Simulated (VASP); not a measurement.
Set up this calculation in VASP 6.6.1, as the native input.

```yaml
Task: single point
Functional: PBE
Potentials_or_basis: VASP PAW PBE potentials, release 64 (As, Al)
Cutoff: 500 eV
k_mesh: 8 × 8 × 8
Occupations: gaussian, width 0.023 eV
Spin: no spin polarisation
Dipole_correction: no
Further_INCAR_settings: ALGO = Normal; EDIFF = 1e-06; NBANDS = 11
```

The structure of AlAs lies in POSCAR:

```
AlAs
1.0
    0.0000000000      2.8304000000      2.8304000000
    2.8304000000      0.0000000000      2.8304000000
    2.8304000000      2.8304000000      0.0000000000
As Al
1 1
Direct
    0.7500000000      0.7500000000      0.7500000000
    0.0000000000      0.0000000000      0.0000000000
```

These files were run (other wordings do the same):

INCAR

```
PREC     = Accurate       # precision mode
ENCUT    = 500            # plane-wave cutoff, eV
EDIFF    = 1E-6           # SCF threshold, eV
ISMEAR   = 0              # smearing method
SIGMA    = 0.023          # smearing width, eV
LREAL    = False          # projectors in reciprocal space
LASPH    = True           # aspherical terms in the spheres
NELM     = 120            # most SCF steps
ALGO     = Normal         # electronic algorithm
ISIF     = 2              # what is computed and relaxed
LWAVE    = False          # write WAVECAR
LCHARG   = False          # write CHGCAR
GGA      = PE             # functional
NBANDS   = 11             # bands
GGA_COMPAT= False
```

KPOINTS

```
regular mesh
0
Gamma
  8 8 8
```

Potentials or basis: VASP PAW PBE potentials, release 64 (As, Al).

The run is started by

```console
$ cat potpaw_PBE.64/As/POTCAR potpaw_PBE.64/Al/POTCAR > POTCAR
$ mpirun -np 1 vasp_std > vasp.out
```

It gave:

The pressure is 2.8 GPa and the band gap on the k mesh is 1.43 eV (least direct gap 2.06 eV).

Wall time 13 s on 1 thread of Intel(R) Xeon(R) Platinum 8375C CPU @ 2.90GHz (Ice Lake) (shared host), peak memory 0.17 GiB.
